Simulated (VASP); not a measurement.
# Ge in VASP: a series of runs

Runs on Ge. Level: PBEsol. Tasks: single point.

Everything below comes from runs of VASP 6.6.1. Logs are shortened: lines on timing, memory, paths and dates and some standing lists are left out, and cuts for length are marked.

**What was measured.**

From “Electronic and optical properties of SixGe1-x-ySny alloys lattice-matched to Ge”, 2021, arxiv:2109.02782, for a bulk crystal of Ge at 293 K: band gap 0.666 eV (indirect).

The results are compared with them further down.

**1. The cell of the first run**

Symmetry: I4_1/amd, No. 141, tetragonal system. Conventional cell: a = 3.881 Å, b = 3.881 Å, c = 5.658 Å, α = 90.00°, β = 90.00°, γ = 90.00°. Within 3.2 Å of Ge (site symmetry -4m2) lie 4 Ge at 2.40 Å.

**2. Single point, PBEsol**

Input file INCAR:

```
  PREC = Accurate
  ENCUT = 500
  EDIFF = 1E-6
  ISMEAR = -1
  SIGMA = 0.05
  LREAL = False
  LASPH = True
  NELM = 120
  ALGO = Normal
  ISIF = 2
  LWAVE = False
  LCHARG = False
  GGA = PS
  NBANDS = 21
  GGA_COMPAT = False
```

Input file KPOINTS:

```
regular mesh
0
Gamma
  6 6 6
```

Input file POSCAR:

```
Ge
1.0
    0.0000000000      2.7440427000      2.8289100000
    2.7440427000      0.0000000000      2.8289100000
    2.7440427000      2.7440427000      0.0000000000
Ge
2
Direct
    0.0000000000      0.0000000000      0.0000000000
    0.2500000000      0.2500000000      0.2500000000
```

Potentials or basis: VASP PAW PBE potentials, release 64 (Ge_d).

Started as:

```bash
cat potpaw_PBE.64/Ge_d/POTCAR > POTCAR
mpirun -np 1 vasp_std > vasp.out
```

OUTCAR:

```text
PREC = Accurate
   ENCUT = 500
   EDIFF = 1E-6
   ISMEAR = -1
   LREAL = False
   LASPH = True
   NELM = 120
   ISIF = 2
   GGA = PS

 ion  position               nearest neighbor table
   1  0.000  0.000  0.000-   2 2.40   2 2.40   2 2.40   2 2.40
   2  0.250  0.250  0.250-   1 2.40   1 2.40   1 2.40   1 2.40

  LATTYP: Found a body centered tetragonal cell.
 ALAT       =     3.8806624021
 C/A-ratio  =     1.4579521262

  Lattice vectors:

 A1 = (  -2.7440427000,   0.0000000000,   2.8289100000)
 A2 = (   2.7440427000,   0.0000000000,   2.8289100000)
 A3 = (   0.0000000000,   2.7440427000,  -2.8289100000)

Analysis of symmetry for initial positions (statically):
=====================================================================
 Subroutine PRICEL returns:
 Original cell was already a primitive cell.

 Routine SETGRP: Setting up the symmetry group for a
 body centered tetragonal supercell.

 Subroutine GETGRP returns: Found 16 space group operations
 (whereof  8 operations were pure point group operations)
 out of a pool of 16 trial point group operations.

The static configuration has the point symmetry D_2d.
 The point group associated with its full space group is D_4h.

Analysis of symmetry for dynamics (positions and initial velocities):
=====================================================================
 Subroutine PRICEL returns:
 Original cell was already a primitive cell.

 Routine SETGRP: Setting up the symmetry group for a
 body centered tetragonal supercell.

 Subroutine GETGRP returns: Found 16 space group operations
 (whereof  8 operations were pure point group operations)
 out of a pool of 16 trial point group operations.

The dynamic configuration has the point symmetry D_2d.
 The point group associated with its full space group is D_4h.

 Subroutine INISYM returns: Found 16 space group operations
 (whereof  8 operations are pure point group operations),
 and found     1 'primitive' translations

----------------------------------------------------------------------------------------

                                     Primitive cell

  volume of cell :      42.6021

  direct lattice vectors                    reciprocal lattice vectors
     0.000000000  2.744042700  2.828910000    -0.182212908  0.182212908  0.176746521
     2.744042700  0.000000000  2.828910000     0.182212908 -0.182212908  0.176746521
     2.744042700  2.744042700  0.000000000     0.182212908  0.182212908 -0.176746521

  length of vectors
     3.941129550  3.941129550  3.880662402     0.312477872  0.312477872  0.312477872

  position of ions in fractional coordinates (direct lattice)
     0.000000000  0.000000000  0.000000000
     0.250000000  0.250000000  0.250000000

  ion indices of the primitive-cell ions
   primitive index   ion index
                 1           1
                 2           2

----------------------------------------------------------------------------------------

 KPOINTS: regular mesh

Automatic generation of k-mesh.
 Grid dimensions read from file:
 generate k-points for:    6    6    6

 Generating k-lattice:

  Cartesian coordinates                     Fractional coordinates (reciprocal lattice)
    -0.030368818  0.030368818  0.029457753     0.166666667  0.000000000  0.000000000
     0.030368818 -0.030368818  0.029457753     0.000000000  0.166666667  0.000000000
     0.030368818  0.030368818 -0.029457753     0.000000000  0.000000000  0.166666667

  Length of vectors
     0.052079645  0.052079645  0.052079645

  Shift w.r.t. Gamma in fractional coordinates (k-lattice)
     0.000000000  0.000000000  0.000000000

 Subroutine IBZKPT returns following result:
 ===========================================

 Found     30 irreducible k-points:

 Following reciprocal coordinates:
            Coordinates               Weight
  0.000000  0.000000  0.000000      1.000000
  0.166667  0.000000  0.000000      8.000000
  0.333333  0.000000  0.000000      8.000000
  0.500000  0.000000  0.000000      4.000000
  0.166667  0.166667  0.000000      2.000000
  0.333333  0.166667  0.000000      8.000000
[... 16 lines left out ...]
  0.333333  0.000000  0.333333      4.000000
  0.500000  0.000000  0.333333     16.000000
 [... further k-points ...]
   k-points           NKPTS =     30   k-points in BZ     NKDIM =     30   number of bands    NBANDS=     21
   number of dos      NEDOS =    301   number of ions     NIONS =      2
   total plane-waves  NPLWV =  25200
   dimension x,y,z NGX =    30 NGY =   30 NGZ =   28
   dimension x,y,z NGXF=    60 NGYF=   60 NGZF=   56
   ions per type =               2
   NGX,Y,Z   is equivalent  to a cutoff of  12.65, 12.65, 12.00 a.u.
   NGXF,Y,Z  is equivalent  to a cutoff of  25.31, 25.31, 23.99 a.u.
 SYSTEM =  unknown system
   PREC   = accura    normal or accurate (medium, high low for compatibility)
   ISTART =      0    job   : 0-new  1-cont  2-samecut
   ICHARG =      2    charge: 1-file 2-atom 10-const
   ISPIN  =      1    spin polarized calculation?
   LNONCOLLINEAR =      F non collinear calculations
   LSORBIT =      F    spin-orbit coupling
   LASPH  =      T    aspherical Exc in radial PAW
   ENCUT  =  500.0 eV  36.75 Ry    6.06 a.u.   7.19  7.19  7.08*2*pi/ulx,y,z
   NELM   =    120;   NELMIN=  2; NELMDL= -5     # of ELM steps
   EDIFF  = 0.1E-05   stopping-criterion for ELM
   LREAL  =      F    real-space projection
   EDIFFG = 0.1E-04   stopping-criterion for IOM
   NSW    =      0    number of steps for IOM
   IBRION =     -1    ionic relax: 0-MD 1-quasi-New 2-CG
   NFREE  =      0    steps in history (QN), initial steepest desc. (CG)
   ISIF   =      2    stress and relaxation
   ISYM   =      2    0-nonsym 1-usesym 2-fastsym
   POTIM  = 0.5000    time-step for ionic-motion
   TEBEG  =    0.0;   TEEND  =   0.0 temperature during run
   PSTRESS=    0.0 pullay stress
   NELECT =      28.0000    total number of electrons
   NUPDOWN=      -1.0000    fix difference up-down
   EMIN   =  10.00;   EMAX   =-10.00  energy-range for DOS
   EFERMI =   0.00;   METHOD = LEGACY
   ISMEAR =    -1;   SIGMA  =   0.05  broadening in eV -4-tet -1-fermi 0-gaus
   EFERMI_NEDOS =   21; number of points for ismear=-14 and -15
   IALGO  =     38    algorithm
   IMIX   =      4    mixing-type and parameters
     AMIX     =   0.40;   BMIX     =  1.00
     AMIX_MAG =   1.60;   BMIX_MAG =  1.00
  volume/ion in A,a.u.               =      21.30       143.75
  Fermi-wavevector in a.u.,A,eV,Ry     =   1.423368  2.689776 27.565086  2.025977
  Thomas-Fermi vector in A             =   2.543973
   LORBIT       =      0    0 simple, 1 ext, 2 COOP (PROOUT), +10 PAW based schemes
   GGA     = PS    functional components
   LHFCALC =     F    Hartree Fock is set to
   AEXX    =    0.0000 exact exchange contribution
   IVDW    =     0    specifies the selected vdW correction
   LEPSILON=     F    determine dielectric tensor
   LRPA    =     F    only Hartree local field effects (RPA)
 non-spin polarized calculation
  energy-cutoff  :      500.00
  volume of cell :       42.60
 maximum number of plane-waves:      1094
 NGX is ok and might be reduce to    30

 number of electron      28.0000009 magnetization

 Free energy of the ion-electron system (eV)
  ---------------------------------------------------
  ext. energy  EPLUGINS =         0.00000000
  ---------------------------------------------------
  free energy    TOTEN  =        -9.77315567 eV

  energy without entropy =       -9.77211542  energy(sigma->0) =       -9.77263555

 E-fermi :   5.6490     XC(G=0): -10.4167

 val. band max:        5.5687875865   @ k =   0.0000   0.0000   0.0000
 cond. band min:       5.7767486931   @ k =   0.5000   0.0000   0.0000
 fundamental gap:      0.2079611066
 Fermi energy:         5.6490082630

 k-point     1 :       0.0000    0.0000    0.0000
  band No.  band energies     occupation
      1     -19.3786      2.00000
      2     -19.3786      2.00000
      3     -19.3692      2.00000
      4     -19.3366      2.00000
      5     -19.3317      2.00000
      6     -19.0963      2.00000
[... 13 lines left out ...]
     20      14.7722      0.00000
     21      15.4549      0.00000

 k-point     2 :       0.1667    0.0000    0.0000
  band No.  band energies     occupation
      1     -19.3929      2.00000
      2     -19.3868      2.00000
      3     -19.3706      2.00000
      4     -19.3143      2.00000
      5     -19.3117      2.00000
      6     -19.1088      2.00000
[... 13 lines left out ...]
     20      13.7109      0.00000
     21      14.0509      0.00000

 k-point     3 :       0.3333    0.0000    0.0000
  band No.  band energies     occupation
      1     -19.4059      2.00000
      2     -19.3967      2.00000
      3     -19.3612      2.00000
      4     -19.2911      2.00000
      5     -19.2901      2.00000
      6     -19.1231      2.00000
[... 13 lines left out ...]
     20      14.5412      0.00000
     21      14.6453      0.00000

 k-point     4 :       0.5000    0.0000    0.0000
  band No.  band energies     occupation
      1     -19.4091      2.00000
      2     -19.3984      2.00000
      3     -19.3563      2.00000
      4     -19.2848      2.00000
      5     -19.2844      2.00000
      6     -19.1269      2.00000
[... 13 lines left out ...]
     20      16.8231      0.00000
     21      17.1897      0.00000

 k-point     5 :       0.1667    0.1667    0.0000
  band No.  band energies     occupation
      1     -19.3907      2.00000
      2     -19.3907      2.00000
      3     -19.3876      2.00000
      4     -19.3135      2.00000
      5     -19.2853      2.00000
      6     -19.1540      2.00000
[... 13 lines left out ...]
     20      13.8610      0.00000
     21      15.9225      0.00000

 k-point     6 :       0.3333    0.1667    0.0000
  band No.  band energies     occupation
      1     -19.4119      2.00000
      2     -19.4037      2.00000
      3     -19.3686      2.00000
      4     -19.2900      2.00000
      5     -19.2536      2.00000
      6     -19.1842      2.00000
[... 13 lines left out ...]
     20      15.2889      0.00000
     21      15.9770      0.00000

 k-point     7 :       0.5000    0.1667    0.0000
  band No.  band energies     occupation
      1     -19.4220      2.00000
      2     -19.4135      2.00000
      3     -19.3412      2.00000
      4     -19.2684      2.00000
      5     -19.2530      2.00000
      6     -19.1776      2.00000
[... 13 lines left out ...]
     20      16.6917      0.00000
     21      16.9143      0.00000
[... 291 lines left out ...]
      1     -19.4340      2.00000
      2     -19.4230      2.00000
      3     -19.3090      2.00000
      4     -19.2458      2.00000
      5     -19.2178      2.00000
      6     -19.2114      2.00000
[... 13 lines left out ...]
     20      17.3712      0.00000
     21      17.6980      0.00000

 k-point    21 :      -0.1667    0.3333    0.1667
  band No.  band energies     occupation
      1     -19.4210      2.00000
      2     -19.4171      2.00000
      3     -19.3293      2.00000
      4     -19.2665      2.00000
      5     -19.2264      2.00000
      6     -19.2074      2.00000
[... 13 lines left out ...]
     20      15.9676      0.00000
     21      18.1764      0.00000

 k-point    22 :      -0.3333    0.5000    0.1667
  band No.  band energies     occupation
      1     -19.4316      2.00000
      2     -19.4316      2.00000
      3     -19.2900      2.00000
      4     -19.2900      2.00000
      5     -19.2026      2.00000
      6     -19.2026      2.00000
[... 13 lines left out ...]
     20      16.8328      0.00000
     21      18.7628      0.00000

 k-point    23 :       0.3333    0.0000    0.3333
  band No.  band energies     occupation
      1     -19.4053      2.00000
      2     -19.3999      2.00000
      3     -19.3699      2.00000
      4     -19.2651      2.00000
      5     -19.2308      2.00000
      6     -19.2142      2.00000
[... 13 lines left out ...]
     20      16.9882      0.00000
     21      17.7453      0.00000

 k-point    24 :       0.5000    0.0000    0.3333
  band No.  band energies     occupation
      1     -19.4247      2.00000
      2     -19.4095      2.00000
      3     -19.3290      2.00000
      4     -19.2525      2.00000
      5     -19.2333      2.00000
      6     -19.1914      2.00000
[... 13 lines left out ...]
     20      17.4684      0.00000
     21      18.0362      0.00000

 [... further k-points ...]
[... 5 lines left out ...]
  --------------------------------------------------------------------------------------
  -------------------------------------------------------------------------------------
  Total        1.6337544      1.6337544      0.9883457      0.0000000      0.0000000      0.0000000
  in kB       61.4421621     61.4421621     37.1696623      0.0000000      0.0000000      0.0000000
  external PRESSURE =      53.3513288 kB  Pullay stress =       0.0000000 kB

 VOLUME and BASIS-vectors are now :
 -----------------------------------------------------------------------------
  energy-cutoff  :      500.00
  volume of cell :       42.60
      direct lattice vectors                 reciprocal lattice vectors
     0.000000000  2.744042700  2.828910000    -0.182212908  0.182212908  0.176746521
     2.744042700  0.000000000  2.828910000     0.182212908 -0.182212908  0.176746521
     2.744042700  2.744042700  0.000000000     0.182212908  0.182212908 -0.176746521

 POSITION                                       TOTAL-FORCE (eV/Angst)
 -----------------------------------------------------------------------------------
      0.00000      0.00000      0.00000         0.000000      0.000000      0.000000
      1.37202      1.37202      1.41446        -0.000000     -0.000000      0.000000
 -----------------------------------------------------------------------------------
    total drift:                                0.000000     -0.000000      0.000000

  FREE ENERGIE OF THE ION-ELECTRON SYSTEM (eV)
  ---------------------------------------------------
  free  energy   TOTEN  =        -9.7731556722 eV

  energy  without entropy=       -9.7721154229  energy(sigma->0) =       -9.77263555
```

It took 24 s on 1 thread of Intel Xeon (Emerald Rapids), shared host; peak memory 0.16 GiB.

Results:

- Free energy: -9.7732 eV
- Pressure: 5.3 GPa
- Band gap on the k mesh: 0.21 eV (least direct gap 0.47 eV)

Stress tensor (GPa, compression positive):
```
6.14 0.00 0.00
0.00 6.14 0.00
0.00 0.00 3.72
```

Caveat: the cell stands under pressure; the PAW data sets were made with another functional, which shifts forces and pressure a little. A k mesh can miss the band edges.

**3. Single point, PBEsol**

This run uses another cell than the first one, of 24.02 Å³/atom.

Input file INCAR:

```
PREC = Accurate ; ENCUT = 500
EDIFF = 1E-6 ; ISMEAR = -1
SIGMA = 0.05 ; LREAL = F
LASPH = T ; NELM = 120
ALGO = Normal ; ISIF = 2
LWAVE = F ; LCHARG = F
GGA = PS ; NBANDS = 21
GGA_COMPAT = F
```

KPOINTS is that of step 2.

Input file POSCAR:

```
Ge
1.0
    0.0000000000      2.9137773000      2.8289100000
    2.9137773000      0.0000000000      2.8289100000
    2.9137773000      2.9137773000      0.0000000000
Ge
2
Direct
    0.0000000000      0.0000000000      0.0000000000
    0.2500000000      0.2500000000      0.2500000000
```

Potentials or basis: VASP PAW PBE potentials, release 64 (Ge_d).

Started as:

```bash
cat potpaw_PBE.64/Ge_d/POTCAR > POTCAR
mpirun -np 1 vasp_std > vasp.out
```

It took 27 s on 1 thread of Intel Xeon (Emerald Rapids), shared host; peak memory 0.17 GiB.

Results (log left out):

- Free energy: -9.8021 eV
- Pressure: -3.3 GPa
- Band gap on the k mesh: zero (filled and empty bands touch)

Stress tensor (GPa, compression positive):
```
-3.92  0.00  0.00
 0.00 -3.92  0.00
 0.00  0.00 -2.04
```

Levels at points of the mesh, in eV from the Fermi level:
```
           k point  band 11  band 12  band 13  band 14  band 15  band 16  band 17  band 18
(0.00, 0.00, 0.00)   -12.26    -0.44     0.03     0.03     0.24     2.51     2.65     2.65
(0.50, 0.00, 0.00)   -10.30    -7.27    -1.34    -1.09     0.04     3.69     3.87     7.04
(0.50, 0.50, 0.00)    -8.50    -8.50    -2.91    -2.91     0.69     0.69     9.13     9.13
(0.50, 0.00, 0.50)    -8.63    -8.63    -2.72    -2.72     0.91     0.91     9.05     9.05
```

Caveat: the cell stands under tension; semilocal functionals underestimate gaps, and a narrow one can read as zero; the PAW data sets were made with another functional, which shifts forces and pressure a little.

(Part 1 of 2 ends here.)

The gap in the log of VASP goes by the Fermi energy; the results here count the filled bands.